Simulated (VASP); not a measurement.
# Zn3S4 (R-3m) in VASP: single point with PBE

Aim: the single point of Zn3S4 with PBE.

Everything below comes from runs of VASP 6.6.1. Logs are shortened: lines on timing, memory, paths and dates and some standing lists are left out, and cuts for length are marked.

### Step 1. The cell of the first run

Symmetry: R-3m, No. 166, trigonal system. Conventional cell: a = 6.800 Å, b = 6.800 Å, c = 10.423 Å, α = 90.00°, β = 90.00°, γ = 120.00°. Within 3.0 Å of Zn (site symmetry 3m) lie 4 S at 2.21 to 2.33 Å and 1 Zn at 3.00 Å. Zn (site symmetry -3m) has 6 S at 2.62 Å and 2 Zn at 3.00 Å within 3.5 Å. S (site symmetry 2/m) has 4 Zn at 2.33 to 2.62 Å within 3.1 Å. Within 2.9 Å of S (site symmetry -3m) lie 2 Zn at 2.21 Å.

The cell was generated, and may not be a known phase.

### Step 2. Single point, PBE

File INCAR:

```
SYSTEM = Zn3S4
PREC = Accurate
ENCUT = 500
EDIFF = 1E-6
ISMEAR = 0
SIGMA = 0.2
LREAL = .FALSE.
LASPH = .TRUE.
NELM = 120
ALGO = Normal
ISIF = 2
LWAVE = .FALSE.
LCHARG = .TRUE.
GGA = PE
LELF = .TRUE.
LVHAR = .TRUE.
NBANDS = 39
GGA_COMPAT = .FALSE.
```

File KPOINTS:

```
Automatic mesh
0
G
  3 3 3
  0 0 0
```

File POSCAR:

```
Zn3S4
1.0
    3.3999186159      1.9629439281      3.4742840403
   -3.3999186159      1.9629439281      3.4742840403
    0.0000000000     -3.9258878562      3.4742840403
Zn S
3 4
Direct
    0.7875447892      0.7875447892      0.7875447892
    0.2124552108      0.2124552108      0.2124552108
    0.5000000000      0.5000000000      0.5000000000
    0.5000000000      0.5000000000      0.0000000000
    0.0000000000      0.5000000000      0.5000000000
    0.5000000000      0.0000000000      0.5000000000
    0.0000000000      0.0000000000      0.0000000000
```

Potentials or basis: VASP PAW PBE potentials, release 64 (Zn, S).

Started as:

```bash
cat potpaw_PBE.64/Zn/POTCAR potpaw_PBE.64/S/POTCAR > POTCAR
mpirun -np 1 vasp_std > vasp.out
```

OUTCAR:

```text
SYSTEM = Zn3S4
   PREC = Accurate
   ENCUT = 500
   EDIFF = 1E-6
   ISMEAR = 0
   LREAL = .FALSE.
   LASPH = .TRUE.
   NELM = 120
   ISIF = 2
   GGA = PE

 ion  position               nearest neighbor table
   1  0.788  0.788  0.788-   7 2.21   4 2.33   6 2.33   5 2.33   3 3.00
   2  0.212  0.212  0.212-   7 2.21   4 2.33   6 2.33   5 2.33   3 3.00
   3  0.500  0.500  0.500-   4 2.62   4 2.62   6 2.62   5 2.62   6 2.62   5 2.62   1 3.00   2 3.00

   4  0.500  0.500  0.000-   1 2.33   2 2.33   3 2.62   3 2.62
   5  0.000  0.500  0.500-   1 2.33   2 2.33   3 2.62   3 2.62
   6  0.500  0.000  0.500-   1 2.33   2 2.33   3 2.62   3 2.62
   7  0.000  0.000  0.000-   1 2.21   2 2.21

  LATTYP: Found a trigonal (rhomboedric) cell.
 ALAT       =     5.2424464759
 COS(alpha) =     0.1588004566

  Lattice vectors:

 A1 = (   3.3999186159,   1.9629439281,   3.4742840403)
 A2 = (  -3.3999186159,   1.9629439281,   3.4742840403)
 A3 = (   0.0000000000,  -3.9258878562,   3.4742840403)

Analysis of symmetry for initial positions (statically):
=====================================================================
 Subroutine PRICEL returns:
 Original cell was already a primitive cell.

 Routine SETGRP: Setting up the symmetry group for a
 trigonal (rhombohedral) supercell.

 Subroutine GETGRP returns: Found 12 space group operations
 (whereof 12 operations were pure point group operations)
 out of a pool of 12 trial point group operations.

The static configuration has the point symmetry D_3d.

Analysis of symmetry for dynamics (positions and initial velocities):
=====================================================================
 Subroutine PRICEL returns:
 Original cell was already a primitive cell.

 Routine SETGRP: Setting up the symmetry group for a
 trigonal (rhombohedral) supercell.

 Subroutine GETGRP returns: Found 12 space group operations
 (whereof 12 operations were pure point group operations)
 out of a pool of 12 trial point group operations.

The dynamic configuration has the point symmetry D_3d.

 Subroutine INISYM returns: Found 12 space group operations
 (whereof 12 operations are pure point group operations),
 and found     1 'primitive' translations

----------------------------------------------------------------------------------------

                                     Primitive cell

  volume of cell :     139.1211

  direct lattice vectors                    reciprocal lattice vectors
     3.399918616  1.962943928  3.474284040     0.147062344  0.084906484  0.095943029
    -3.399918616  1.962943928  3.474284040    -0.147062344  0.084906484  0.095943029
     0.000000000 -3.925887856  3.474284040     0.000000000 -0.169812967  0.095943029

  length of vectors
     5.242446476  5.242446476  5.242446476     0.195042325  0.195042325  0.195042325

  position of ions in fractional coordinates (direct lattice)
     0.787544789  0.787544789  0.787544789
     0.212455211  0.212455211  0.212455211
     0.500000000  0.500000000  0.500000000
     0.500000000  0.500000000  0.000000000
     1.000000000  0.500000000  0.500000000
     0.500000000  1.000000000  0.500000000
     0.000000000  0.000000000  0.000000000

  ion indices of the primitive-cell ions
   primitive index   ion index
                 1           1
                 2           2
                 3           3
                 4           4
                 5           5
                 6           6
                 7           7

----------------------------------------------------------------------------------------

 KPOINTS: Automatic mesh

Automatic generation of k-mesh.
 Grid dimensions read from file:
 generate k-points for:    3    3    3

 Generating k-lattice:

  Cartesian coordinates                     Fractional coordinates (reciprocal lattice)
     0.049020781  0.028302161  0.031981010     0.333333333  0.000000000 -0.000000000
    -0.049020781  0.028302161  0.031981010     0.000000000  0.333333333 -0.000000000
     0.000000000 -0.056604322  0.031981010    -0.000000000 -0.000000000  0.333333333

  Length of vectors
     0.065014108  0.065014108  0.065014108

  Shift w.r.t. Gamma in fractional coordinates (k-lattice)
     0.000000000  0.000000000  0.000000000

 Subroutine IBZKPT returns following result:
 ===========================================

 Found      6 irreducible k-points:

 Following reciprocal coordinates:
            Coordinates               Weight
  0.000000  0.000000  0.000000      1.000000
  0.333333  0.000000  0.000000      6.000000
  0.333333  0.333333  0.000000      6.000000
 -0.333333  0.333333  0.000000      6.000000
  0.333333  0.333333  0.333333      2.000000
 -0.333333  0.333333  0.333333      6.000000
   k-points           NKPTS =      6   k-points in BZ     NKDIM =      6   number of bands    NBANDS=     39
   number of dos      NEDOS =    301   number of ions     NIONS =      7
   total plane-waves  NPLWV =  64000
   dimension x,y,z NGX =    40 NGY =   40 NGZ =   40
   dimension x,y,z NGXF=    80 NGYF=   80 NGZF=   80
   ions per type =               3   4
   NGX,Y,Z   is equivalent  to a cutoff of  12.68, 12.68, 12.68 a.u.
   NGXF,Y,Z  is equivalent  to a cutoff of  25.37, 25.37, 25.37 a.u.
 SYSTEM =  Zn3S4
   PREC   = accura    normal or accurate (medium, high low for compatibility)
   ISTART =      0    job   : 0-new  1-cont  2-samecut
   ICHARG =      2    charge: 1-file 2-atom 10-const
   ISPIN  =      1    spin polarized calculation?
   LNONCOLLINEAR =      F non collinear calculations
   LSORBIT =      F    spin-orbit coupling
   LASPH  =      T    aspherical Exc in radial PAW
   ENCUT  =  500.0 eV  36.75 Ry    6.06 a.u.   9.56  9.56  9.56*2*pi/ulx,y,z
   NELM   =    120;   NELMIN=  2; NELMDL= -5     # of ELM steps
   EDIFF  = 0.1E-05   stopping-criterion for ELM
   LREAL  =      F    real-space projection
   EDIFFG = 0.1E-04   stopping-criterion for IOM
   NSW    =      0    number of steps for IOM
   IBRION =     -1    ionic relax: 0-MD 1-quasi-New 2-CG
   NFREE  =      0    steps in history (QN), initial steepest desc. (CG)
   ISIF   =      2    stress and relaxation
   ISYM   =      2    0-nonsym 1-usesym 2-fastsym
   POTIM  = 0.5000    time-step for ionic-motion
   TEBEG  =    0.0;   TEEND  =   0.0 temperature during run
   PSTRESS=    0.0 pullay stress
   NELECT =      60.0000    total number of electrons
   NUPDOWN=      -1.0000    fix difference up-down
   EMIN   =  10.00;   EMAX   =-10.00  energy-range for DOS
   EFERMI =   0.00;   METHOD = LEGACY
   ISMEAR =     0;   SIGMA  =   0.20  broadening in eV -4-tet -1-fermi 0-gaus
   EFERMI_NEDOS =   21; number of points for ismear=-14 and -15
   IALGO  =     38    algorithm
   IMIX   =      4    mixing-type and parameters
     AMIX     =   0.40;   BMIX     =  1.00
     AMIX_MAG =   1.60;   BMIX_MAG =  1.00
  volume/ion in A,a.u.               =      19.87       134.12
  Fermi-wavevector in a.u.,A,eV,Ry     =   1.236880  2.337364 20.815176  1.529872
  Thomas-Fermi vector in A             =   2.371470
   LORBIT       =      0    0 simple, 1 ext, 2 COOP (PROOUT), +10 PAW based schemes
   GGA     = PE    functional components
   LHFCALC =     F    Hartree Fock is set to
   AEXX    =    0.0000 exact exchange contribution
   IVDW    =     0    specifies the selected vdW correction
   LEPSILON=     F    determine dielectric tensor
   LRPA    =     F    only Hartree local field effects (RPA)
 non-spin polarized calculation
 Gauss-broadening in eV      SIGMA  =   0.20
  energy-cutoff  :      500.00
  volume of cell :      139.12
 maximum number of plane-waves:      3565
 NGX is ok and might be reduce to    40

 number of electron      59.9999932 magnetization

 Free energy of the ion-electron system (eV)
  ---------------------------------------------------
  ext. energy  EPLUGINS =         0.00000000
  ---------------------------------------------------
  free energy    TOTEN  =       -20.33652335 eV

  energy without entropy =      -20.28153852  energy(sigma->0) =      -20.30903094

 E-fermi :   2.4555     XC(G=0):  -9.7573

 val. band max:        2.4001505645   @ k =  -0.3333   0.3333   0.3333
 cond. band min:       2.4989323646   @ k =   0.3333   0.3333   0.3333
 fundamental gap:      0.0987818001
 Fermi energy:         2.4555419923

 k-point     1 :       0.0000    0.0000    0.0000
  band No.  band energies     occupation
      1     -10.9956      2.00000
      2      -9.3825      2.00000
      3      -9.3021      2.00000
      4      -9.3021      2.00000
      5      -4.8850      2.00000
      6      -4.5591      2.00000
[... 31 lines left out ...]
     38       9.2690      0.00000
     39      10.3851      0.00000

 k-point     2 :       0.3333    0.0000    0.0000
  band No.  band energies     occupation
      1     -10.6477      2.00000
      2      -9.8222      2.00000
      3      -9.3188      2.00000
      4      -9.3036      2.00000
      5      -4.8275      2.00000
      6      -4.5445      2.00000
[... 31 lines left out ...]
     38      10.1255      0.00000
     39      10.2354      0.00000

 k-point     3 :       0.3333    0.3333    0.0000
  band No.  band energies     occupation
      1     -10.4568      2.00000
      2      -9.6541      2.00000
      3      -9.5556      2.00000
      4      -9.4010      2.00000
      5      -4.7864      2.00000
      6      -4.5533      2.00000
[... 31 lines left out ...]
     38       9.2401      0.00000
     39       9.6649      0.00000

 k-point     4 :      -0.3333    0.3333    0.0000
  band No.  band energies     occupation
      1     -10.2427      2.00000
      2      -9.8746      2.00000
      3      -9.7477      2.00000
      4      -9.2520      2.00000
      5      -4.7679      2.00000
      6      -4.5749      2.00000
[... 31 lines left out ...]
     38       9.4619      0.00000
     39       9.8963      0.00000

 k-point     5 :       0.3333    0.3333    0.3333
  band No.  band energies     occupation
      1     -10.4521      2.00000
      2      -9.6471      2.00000
      3      -9.3855      2.00000
      4      -9.3855      2.00000
      5      -4.8437      2.00000
      6      -4.5369      2.00000
[... 31 lines left out ...]
     38       8.6039      0.00000
     39       9.6164      0.00000

 k-point     6 :      -0.3333    0.3333    0.3333
  band No.  band energies     occupation
      1     -10.1111      2.00000
      2      -9.9225      2.00000
      3      -9.5601      2.00000
      4      -9.3933      2.00000
      5      -4.9706      2.00000
      6      -4.5520      2.00000
[... 31 lines left out ...]
     38       9.4195      0.00000
     39       9.5758      0.00000

------------------------ aborting loop because EDIFF is reached ----------------------------------------

  FORCE on cell =-STRESS in cart. coord.  units (eV):
  Direction    XX          YY          ZZ          XY          YZ          ZX
  --------------------------------------------------------------------------------------
  -------------------------------------------------------------------------------------
  Total        0.2884422      0.2884422      0.2199432      0.0000000     -0.0000000      0.0000000
  in kB        3.3218227      3.3218227      2.5329583      0.0000000     -0.0000000      0.0000000
  external PRESSURE =       3.0588679 kB  Pullay stress =       0.0000000 kB

 VOLUME and BASIS-vectors are now :
 -----------------------------------------------------------------------------
  energy-cutoff  :      500.00
  volume of cell :      139.12
      direct lattice vectors                 reciprocal lattice vectors
     3.399918616  1.962943928  3.474284040     0.147062344  0.084906484  0.095943029
    -3.399918616  1.962943928  3.474284040    -0.147062344  0.084906484  0.095943029
     0.000000000 -3.925887856  3.474284040     0.000000000 -0.169812967  0.095943029

 POSITION                                       TOTAL-FORCE (eV/Angst)
 -----------------------------------------------------------------------------------
      0.00000      0.00000      8.20846        -0.000000     -0.000000      0.022525
      0.00000      0.00000      2.21439        -0.000000      0.000000     -0.022525
      0.00000      0.00000      5.21143        -0.000000      0.000000     -0.000000
      0.00000      1.96294      3.47428         0.000000      0.000000      0.000000
     -1.69996     -0.98147      3.47428         0.000000      0.000000      0.000000
      1.69996     -0.98147      3.47428         0.000000      0.000000      0.000000
      0.00000      0.00000      0.00000        -0.000000      0.000000      0.000000
 -----------------------------------------------------------------------------------
    total drift:                               -0.000000     -0.000000      0.000000

  FREE ENERGIE OF THE ION-ELECTRON SYSTEM (eV)
  ---------------------------------------------------
  free  energy   TOTEN  =       -20.3365233474 eV

  energy  without entropy=      -20.2815385238  energy(sigma->0) =      -20.30903094
```

Run time: 57 s. Hardware: 1 thread of Intel Xeon (Emerald Rapids), shared host; peak memory 0.24 GiB.

Results:

* Free energy: -20.3365 eV
* Pressure: 0.3 GPa
* Largest force: 0.023 eV/Å
* Band gap on the k mesh: zero (bands 30 and 31 overlap by 0.77 eV)

Forces in eV/Å, atoms in the order of the input:
```
Zn   0.000  0.000  0.023
Zn   0.000  0.000 -0.023
Zn   0.000  0.000  0.000
S    0.000  0.000  0.000
S    0.000  0.000  0.000
S    0.000  0.000  0.000
S    0.000  0.000  0.000
```

Stress tensor (GPa, compression positive):
```
0.33 0.00 0.00
0.00 0.33 0.00
0.00 0.00 0.25
```

Levels at points of the mesh, in eV from the Fermi level:
```csv
k point,band 27,band 28,band 29,band 30,band 31,band 32,band 33,band 34
"(0.00, 0.00, 0.00)",-1.45,-1.44,-0.37,-0.24,0.75,0.75,1.14,3.27
```

Caveat: the k points lie up to 0.41 Å⁻¹ apart, too coarse for converged energies and pressures of a metal; semilocal functionals underestimate gaps, and a narrow one can read as zero.

The gap in the log of VASP goes by the Fermi energy; the results here count the filled bands.